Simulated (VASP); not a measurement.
# KI (P6_3/mmc) in VASP: relaxation of cell and atoms with PBEsol

Aim: the relaxation of cell and atoms of KI with PBEsol.

All numbers are computed with VASP 6.6.1; they aren't measurements. Logs are shortened: lines on timing, memory, paths and dates and some standing lists are left out, and cuts for length are marked.

### Step 1. The cell of the first run

The structure is hexagonal, space group P6_3/mmc (No. 194). The conventional cell has a = 6.088 Å, b = 6.088 Å, c = 7.128 Å, α = 90.00°, β = 90.00°, γ = 120.00°. K (site symmetry -6m2) has 5 I at 3.52 to 3.56 Å within 4.6 Å. I (site symmetry -6m2) has 5 K at 3.52 to 3.56 Å within 4.6 Å.

### Step 2. Relaxation of cell and atoms, PBEsol

Contents of INCAR:

```
SYSTEM = KI
PREC = Accurate
ENCUT = 600
EDIFF = 1E-6
ISMEAR = -1
SIGMA = 0.02
LREAL = .FALSE.
LASPH = .TRUE.
NELM = 60
ALGO = Normal
ISIF = 3
LWAVE = .FALSE.
LCHARG = .FALSE.
GGA = PS
IBRION = 2
NSW = 80
EDIFFG = -0.005
```

Contents of KPOINTS:

```
Automatic mesh
0
G
  6 6 4
  0 0 0
```

Contents of POSCAR:

```
KI
1.0
    6.0884176975      0.0000000000      0.0000000000
   -3.0442088488      5.2727243949      0.0000000000
    0.0000000000      0.0000000000      7.1284652976
K I
2 2
Direct
    0.3333333333      0.6666666667      0.2500000000
    0.6666666667      0.3333333333      0.7500000000
    0.6666666667      0.3333333333      0.2500000000
    0.3333333333      0.6666666667      0.7500000000
```

Potentials or basis: VASP PAW PBE potentials, release 64 (K_sv, I).

Command:

```
$ cat potpaw_PBE.64/K_sv/POTCAR potpaw_PBE.64/I/POTCAR > POTCAR
$ mpirun -np 1 vasp_std > vasp.out
```

OUTCAR:

```text
SYSTEM = KI
   PREC = Accurate
   ENCUT = 600
   EDIFF = 1E-6
   ISMEAR = -1
   LREAL = .FALSE.
   LASPH = .TRUE.
   NELM = 60
   ISIF = 3
   GGA = PS
   IBRION = 2
   NSW = 80
   EDIFFG = -0.005

 ion  position               nearest neighbor table
   1  0.333  0.667  0.250-   3 3.52   3 3.52   3 3.52   4 3.56   4 3.56
   2  0.667  0.333  0.750-   4 3.52   4 3.52   4 3.52   3 3.56   3 3.56
   3  0.667  0.333  0.250-   1 3.52   1 3.52   1 3.52   2 3.56   2 3.56
   4  0.333  0.667  0.750-   2 3.52   2 3.52   2 3.52   1 3.56   1 3.56

  LATTYP: Found a hexagonal cell.
 ALAT       =     6.0884176975
 C/A-ratio  =     1.1708239565

  Lattice vectors:

 A1 = (   6.0884176975,   0.0000000000,   0.0000000000)
 A2 = (  -3.0442088488,   5.2727243949,   0.0000000000)
 A3 = (   0.0000000000,   0.0000000000,   7.1284652976)

Analysis of symmetry for initial positions (statically):
=====================================================================
 Subroutine PRICEL returns:
 Original cell was already a primitive cell.

 Routine SETGRP: Setting up the symmetry group for a
 hexagonal supercell.

 Subroutine GETGRP returns: Found 24 space group operations
 (whereof 12 operations were pure point group operations)
 out of a pool of 24 trial point group operations.

The static configuration has the point symmetry D_3d.
 The point group associated with its full space group is D_6h.

Analysis of symmetry for dynamics (positions and initial velocities):
=====================================================================
 Subroutine PRICEL returns:
 Original cell was already a primitive cell.

 Routine SETGRP: Setting up the symmetry group for a
 hexagonal supercell.

 Subroutine GETGRP returns: Found 24 space group operations
 (whereof 12 operations were pure point group operations)
 out of a pool of 24 trial point group operations.

The dynamic configuration has the point symmetry D_3d.
 The point group associated with its full space group is D_6h.

 Subroutine INISYM returns: Found 24 space group operations
 (whereof 12 operations are pure point group operations),
 and found     1 'primitive' translations

----------------------------------------------------------------------------------------

                                     Primitive cell

  volume of cell :     228.8419

  direct lattice vectors                    reciprocal lattice vectors
     6.088417697  0.000000000  0.000000000     0.164246287  0.094827638  0.000000000
    -3.044208849  5.272724395  0.000000000     0.000000000  0.189655276  0.000000000
     0.000000000  0.000000000  7.128465298     0.000000000  0.000000000  0.140282650

  length of vectors
     6.088417697  6.088417698  7.128465298     0.189655276  0.189655276  0.140282650

  position of ions in fractional coordinates (direct lattice)
     0.333333333  0.666666667  0.250000000
     0.666666667  0.333333333  0.750000000
     0.666666667  0.333333333  0.250000000
     0.333333333  0.666666667  0.750000000

  ion indices of the primitive-cell ions
   primitive index   ion index
                 1           1
                 2           2
                 3           3
                 4           4

----------------------------------------------------------------------------------------

 KPOINTS: Automatic mesh

Automatic generation of k-mesh.
 Grid dimensions read from file:
 generate k-points for:    6    6    4

 Generating k-lattice:

  Cartesian coordinates                     Fractional coordinates (reciprocal lattice)
     0.027374381  0.015804606  0.000000000     0.166666667  0.000000000  0.000000000
     0.000000000  0.031609213  0.000000000     0.000000000  0.166666667  0.000000000
     0.000000000  0.000000000  0.035070662     0.000000000  0.000000000  0.250000000

  Length of vectors
     0.031609213  0.031609213  0.035070662

  Shift w.r.t. Gamma in fractional coordinates (k-lattice)
     0.000000000  0.000000000  0.000000000

 Subroutine IBZKPT returns following result:
 ===========================================

 Found     21 irreducible k-points:

 Following reciprocal coordinates:
            Coordinates               Weight
  0.000000  0.000000  0.000000      1.000000
  0.166667  0.000000  0.000000      6.000000
  0.333333  0.000000  0.000000      6.000000
  0.500000  0.000000  0.000000      3.000000
  0.166667  0.166667  0.000000      6.000000
  0.333333  0.166667  0.000000     12.000000
[... 13 lines left out ...]
  0.333333  0.166667  0.500000     12.000000
  0.333333  0.333333  0.500000      2.000000
   k-points           NKPTS =     21   k-points in BZ     NKDIM =     21   number of bands    NBANDS=     20
   number of dos      NEDOS =    301   number of ions     NIONS =      4
   total plane-waves  NPLWV = 150000
   dimension x,y,z NGX =    50 NGY =   50 NGZ =   60
   dimension x,y,z NGXF=   100 NGYF=  100 NGZF=  120
   ions per type =               2   2
   NGX,Y,Z   is equivalent  to a cutoff of  13.65, 13.65, 13.99 a.u.
   NGXF,Y,Z  is equivalent  to a cutoff of  27.31, 27.31, 27.99 a.u.
 SYSTEM =  KI
   PREC   = accura    normal or accurate (medium, high low for compatibility)
   ISTART =      0    job   : 0-new  1-cont  2-samecut
   ICHARG =      2    charge: 1-file 2-atom 10-const
   ISPIN  =      1    spin polarized calculation?
   LNONCOLLINEAR =      F non collinear calculations
   LSORBIT =      F    spin-orbit coupling
   LASPH  =      T    aspherical Exc in radial PAW
   ENCUT  =  600.0 eV  44.10 Ry    6.64 a.u.  12.16 12.16 14.24*2*pi/ulx,y,z
   NELM   =     60;   NELMIN=  2; NELMDL= -5     # of ELM steps
   EDIFF  = 0.1E-05   stopping-criterion for ELM
   LREAL  =      F    real-space projection
   EDIFFG = -.5E-02   stopping-criterion for IOM
   NSW    =     80    number of steps for IOM
   IBRION =      2    ionic relax: 0-MD 1-quasi-New 2-CG
   NFREE  =      1    steps in history (QN), initial steepest desc. (CG)
   ISIF   =      3    stress and relaxation
   ISYM   =      2    0-nonsym 1-usesym 2-fastsym
   POTIM  = 0.5000    time-step for ionic-motion
   TEBEG  =    0.0;   TEEND  =   0.0 temperature during run
   PSTRESS=    0.0 pullay stress
   NELECT =      32.0000    total number of electrons
   NUPDOWN=      -1.0000    fix difference up-down
   EMIN   =  10.00;   EMAX   =-10.00  energy-range for DOS
   EFERMI =   0.00;   METHOD = LEGACY
   ISMEAR =    -1;   SIGMA  =   0.02  broadening in eV -4-tet -1-fermi 0-gaus
   EFERMI_NEDOS =   21; number of points for ismear=-14 and -15
   IALGO  =     38    algorithm
   IMIX   =      4    mixing-type and parameters
     AMIX     =   0.40;   BMIX     =  1.00
     AMIX_MAG =   1.60;   BMIX_MAG =  1.00
  volume/ion in A,a.u.               =      57.21       386.08
  Fermi-wavevector in a.u.,A,eV,Ry     =   0.849727  1.605752  9.823906  0.722037
  Thomas-Fermi vector in A             =   1.965594
   LORBIT       =      0    0 simple, 1 ext, 2 COOP (PROOUT), +10 PAW based schemes
   GGA     = PS    functional components
   LHFCALC =     F    Hartree Fock is set to
   AEXX    =    0.0000 exact exchange contribution
   IVDW    =     0    specifies the selected vdW correction
   LEPSILON=     F    determine dielectric tensor
   LRPA    =     F    only Hartree local field effects (RPA)
 conjugate gradient relaxation of ions
 non-spin polarized calculation
  energy-cutoff  :      600.00
  volume of cell :      228.84
 maximum number of plane-waves:      7662
 NGX is ok and might be reduce to    50

--------------------------------------- Ionic step        1  -------------------------------------------

 number of electron      32.0000000 magnetization

 Free energy of the ion-electron system (eV)
  ---------------------------------------------------
  ext. energy  EPLUGINS =         0.00000000
  ---------------------------------------------------
  free energy    TOTEN  =       -11.39522685 eV

  energy without entropy =      -11.39522685  energy(sigma->0) =      -11.39522685

------------------------ aborting loop because EDIFF is reached ----------------------------------------

  FORCE on cell =-STRESS in cart. coord.  units (eV):
  Direction    XX          YY          ZZ          XY          YZ          ZX
  --------------------------------------------------------------------------------------
  -------------------------------------------------------------------------------------
  Total       -0.5900697     -0.5900697     -0.8680166      0.0000000      0.0000000      0.0000000
  in kB       -4.1312202     -4.1312202     -6.0771937      0.0000000      0.0000000      0.0000000
  external PRESSURE =      -4.7798780 kB  Pullay stress =       0.0000000 kB
[... 95 lines left out ...]
  FREE ENERGIE OF THE ION-ELECTRON SYSTEM (eV)
  ---------------------------------------------------
  free  energy   TOTEN  =       -11.4164830479 eV

  energy  without entropy=      -11.4164830479  energy(sigma->0) =      -11.41648305

[... ionic steps 4 to 12 ...]

--------------------------------------- Ionic step       13  -------------------------------------------

 number of electron      31.9999999 magnetization

------------------------ aborting loop because EDIFF is reached ----------------------------------------

  FORCE on cell =-STRESS in cart. coord.  units (eV):
  Direction    XX          YY          ZZ          XY          YZ          ZX
  --------------------------------------------------------------------------------------
  -------------------------------------------------------------------------------------
  Total        0.0479429      0.0479429      0.0524493     -0.0000000      0.0000000      0.0000000
  in kB        0.3560503      0.3560503      0.3895174     -0.0000000      0.0000000      0.0000000
  external PRESSURE =       0.3672060 kB  Pullay stress =       0.0000000 kB
[... 61 lines left out ...]
  energy  without entropy=      -11.4165796068  energy(sigma->0) =      -11.41657961

--------------------------------------- Ionic step       15  -------------------------------------------

 number of electron      31.9999999 magnetization

 Free energy of the ion-electron system (eV)
  ---------------------------------------------------
  ext. energy  EPLUGINS =         0.00000000
  ---------------------------------------------------
  free energy    TOTEN  =       -11.41657436 eV

  energy without entropy =      -11.41657436  energy(sigma->0) =      -11.41657436

 E-fermi :  -1.0095     XC(G=0):  -6.3182

 val. band max:       -1.4262953690   @ k =   0.0000   0.0000   0.0000
 cond. band min:       2.3607147251   @ k =   0.0000   0.0000   0.0000
 fundamental gap:      3.7870100941
 Fermi energy:        -1.0094787846

 k-point     1 :       0.0000    0.0000    0.0000
  band No.  band energies     occupation
      1     -29.8483      2.00000
      2     -29.8454      2.00000
      3     -13.4401      2.00000
      4     -13.4315      2.00000
      5     -13.4315      2.00000
      6     -13.4136      2.00000
[... 12 lines left out ...]
     19       4.8311      0.00000
[... 490 lines left out ...]
  FREE ENERGIE OF THE ION-ELECTRON SYSTEM (eV)
  ---------------------------------------------------
  free  energy   TOTEN  =       -11.4165743579 eV

  energy  without entropy=      -11.4165743579  energy(sigma->0) =      -11.41657436

 reached required accuracy - stopping structural energy minimisation
```

It took 15 min on 1 thread of AMD EPYC 7R43 (Zen 3), shared host; peak memory 0.45 GiB.

What came out:

* Free energy: -11.4166 eV
* Relaxed volume: 54.01 Å³/atom
* Relaxed cell: a = 5.986 Å, b = 5.986 Å, c = 6.961 Å, α = 90.00°, β = 90.00°, γ = 120.00°
* Space group after relaxing (to 0.1 Å): P6_3/mmc (No. 194)
* Energy gained by relaxing: 5.3 meV/atom
* Ionic steps: 15
* Pressure after relaxing: 0.0 GPa
* Band gap on the k mesh: 3.79 eV

The path:
```tsv
step	energy change (eV)	largest force (eV/Å)	pressure (GPa)	volume (Å³)
1	0.0000	0.0000	-0.48	228.84
2	-0.0141	0.0000	-0.29	223.23
3	-0.0213	0.0000	-0.03	216.60
4	-0.0213	0.0000	0.00	215.83
5	-0.0213	0.0000	0.02	216.09
6	-0.0213	0.0000	0.01	216.34
7	-0.0213	0.0000	-0.02	216.45
8	-0.0213	0.0000	-0.03	216.45
9	-0.0213	0.0000	-0.03	216.45
10	-0.0213	0.0000	-0.04	216.35
11	-0.0213	0.0000	-0.01	216.06
12	-0.0213	0.0000	0.01	215.47
13	-0.0214	0.0000	0.04	215.74
14	-0.0214	0.0000	0.02	215.97
15	-0.0213	0.0000	0.00	216.02
```

Final structure:
```xyz
4
Lattice="5.9863 0.0000 0.0000 -2.9932 5.1843 0.0000 0.0000 0.0000 6.9607" Properties=species:S:1:pos:R:3 pbc="T T T"
K     0.0000    3.4562    1.7402
K     2.9932    1.7281    5.2205
I     2.9932    1.7281    1.7402
I     0.0000    3.4562    5.2205
```

Levels at points of the mesh, in eV from the valence-band top:
```tsv
k point	band 14	band 15	band 16	band 17	band 18	band 19
(0.00, 0.00, 0.00)	-0.31	-0.31	0.00	3.79	5.83	6.26
(0.50, 0.00, 0.00)	-0.54	-0.33	-0.17	5.35	5.62	5.75
(0.00, 0.00, 0.50)	-0.47	-0.47	-0.47	4.98	4.98	6.94
(0.50, 0.00, 0.50)	-0.44	-0.29	-0.29	5.45	5.45	7.10
```

Caveat: the PAW data sets were made with another functional, which shifts forces and pressure a little; spin-orbit coupling is left out, which moves the levels of the heavy elements.
